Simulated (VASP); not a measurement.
Set up this calculation in VASP 6.6.1, as the native input.

- Task: relaxation of cell and atoms
- Functional: PBE
- Potentials or basis: VASP PAW PBE potentials, release 64 (Zr_sv, Nb_sv, N)
- Cutoff: 600 eV
- k mesh: 4 × 4 × 2
- Occupations: gaussian, width 0.15 eV
- Spin: no spin polarisation
- Dipole correction: no
- Further INCAR settings: ALGO = Normal; EDIFF = 1e-07; IBRION = 2; EDIFFG = -0.08; NSW = 36; ISIF = 3

The structure of ZrNb2N3 lies in POSCAR:

```
ZrNb2N3
1.0
    3.2000000000      0.0000000000      0.0000000000
   -1.6000000000      2.7712812900      0.0000000000
    0.0000000000      0.0000000000      7.8500000000
Zr Nb N
1 2 3
Direct
    0.0000000000      0.0000000000      0.0000000000
    0.3333333300      0.6666666700      0.3333000000
    0.6666666700      0.3333333300      0.6667000000
    0.6666666700      0.3333333300      0.1667000000
    0.3333333300      0.6666666700      0.8333000000
    0.0000000000      0.0000000000      0.5000000000
```

These files were run (other wordings do the same):

INCAR

```
SYSTEM = ZrNb2N3
  ALGO = Normal
  EDIFF = 1E-7
  EDIFFG = -0.08
  ENCUT = 600
  GGA = PE
  GGA_COMPAT = .False.
  IBRION = 2
  ISIF = 3
  ISMEAR = 0
  LASPH = .True.
  LCHARG = .False.
  LREAL = .False.
  LWAVE = .False.
  NELM = 120
  NELMIN = 4
  NSW = 36
  PREC = Accurate
  SIGMA = 0.15
```

KPOINTS

```
k-points
0
Gamma
  4 4 2
  0 0 0
```

Potentials or basis: VASP PAW PBE potentials, release 64 (Zr_sv, Nb_sv, N).

Run with:

```bash
$ cat potpaw_PBE.64/Zr_sv/POTCAR potpaw_PBE.64/Nb_sv/POTCAR potpaw_PBE.64/N/POTCAR > POTCAR
$ mpirun -np 1 vasp_std > vasp.out
```

Results of the run:

```json
{
 "Relaxed volume": "11.24 Å³/atom",
 "Relaxed cell": "a = 3.223 Å, b = 3.223 Å, c = 7.496 Å, α = 90.00°, β = 90.00°, γ = 120.00°",
 "Space group after relaxing (to 0.1 Å)": "P-3m1 (No. 164)",
 "Energy gained by relaxing": "25.9 meV/atom",
 "Ionic steps": "12",
 "Pressure after relaxing": "-0.3 GPa",
 "Largest force after relaxing": "0.078 eV/Å",
 "Band gap on the k mesh": "zero (an odd number of electrons rules out a gap without spin polarisation)"
}
```

Caveat: the k points lie up to 0.56 Å⁻¹ apart in the final cell, too coarse for converged energies and pressures of a metal; an odd number of electrons without spin polarisation forces a metal; a magnetic or distorted state may lie lower; the relaxation stopped at a loose force limit of 0.08 eV/Å, so its end isn't a converged minimum.

Wall time 5.1 min on 1 thread of Intel(R) Xeon(R) Processor (Emerald Rapids) (shared host), peak memory 0.24 GiB.
